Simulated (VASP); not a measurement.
Set up this calculation in VASP 6.6.1, as the native input.

- Task: electric field gradients
- Functional: LDA
- Potentials or basis: VASP PAW LDA potentials, release 64 (Mo_sv, Pt_sv_GW)
- Cutoff: 430 eV
- k mesh: 13 × 13 × 13
- Occupations: fermi-dirac, width 0.05 eV
- Spin: no spin polarisation
- Dipole correction: no
- Further INCAR settings: ALGO = Normal; EDIFF = 1e-08; NBANDS = 32

The structure of MoPt2 lies in POSCAR:

```
MoPt2
1.0
   -1.3740000000      1.9575000000      4.1190000000
    1.3740000000     -1.9575000000      4.1190000000
    1.3740000000      1.9575000000     -4.1190000000
Mo Pt
1 2
Direct
    0.0000000000      0.0000000000      0.0000000000
    0.6205400000      0.6205400000      0.0000000000
    0.3794600000      0.3794600000      0.0000000000
```

This cell differs from its parent crystal: shortest bond scaled by 0.82.

These files were run (other wordings do the same):

INCAR

```
SYSTEM = MoPt2
PREC     = Accurate       ! precision mode
ENCUT    = 430            ! plane-wave cutoff, eV
EDIFF    = 1E-8           ! SCF threshold, eV
ISMEAR   = -1             ! smearing method
SIGMA    = 0.05           ! smearing width, eV
LREAL    = .False.        ! projectors in reciprocal space
LASPH    = .True.         ! aspherical terms in the spheres
NELM     = 120            ! most SCF steps
ALGO     = Normal         ! electronic algorithm
ISIF     = 2              ! what is computed and relaxed
LWAVE    = .False.        ! write WAVECAR
LCHARG   = .False.        ! write CHGCAR
LEFG     = .True.       
NBANDS   = 32             ! bands
GGA_COMPAT= .False.
```

KPOINTS

```
regular mesh
0
Gamma
  13 13 13
  0 0 0
```

Potentials or basis: VASP PAW LDA potentials, release 64 (Mo_sv, Pt_sv_GW).

Command:

```sh
$ cat potpaw_LDA.64/Mo_sv/POTCAR potpaw_LDA.64/Pt_sv_GW/POTCAR > POTCAR
$ mpirun -np 1 vasp_std > vasp.out
```

Results of the run:

```yaml
Pressure: 70.7 GPa
Largest_force: 28.472 eV/Å
Band_gap_on_the_k_mesh: zero (bands 25 and 26 overlap by 1.47 eV)
Largest_electric_field_gradient_by_atom: Mo -81.7; Pt +82.2 V/Å²
```

Caveat: the cell differs from its parent crystal (shortest bond scaled by 0.82); the stress differs along the axes, from 11 to 176 GPa; without QUAD_EFG the Cq values of the log hold for a quadrupole moment of 1 mb, not for the nuclei; spin-orbit coupling is left out, which moves the levels of the heavy elements; forces of over 1 eV/Å act on the atoms, so gaps and moduli don't describe the material at rest.

It took 11 min on 1 thread of Intel(R) Xeon(R) Platinum 8375C CPU @ 2.90GHz (Ice Lake) (shared host), peak memory 0.43 GiB.
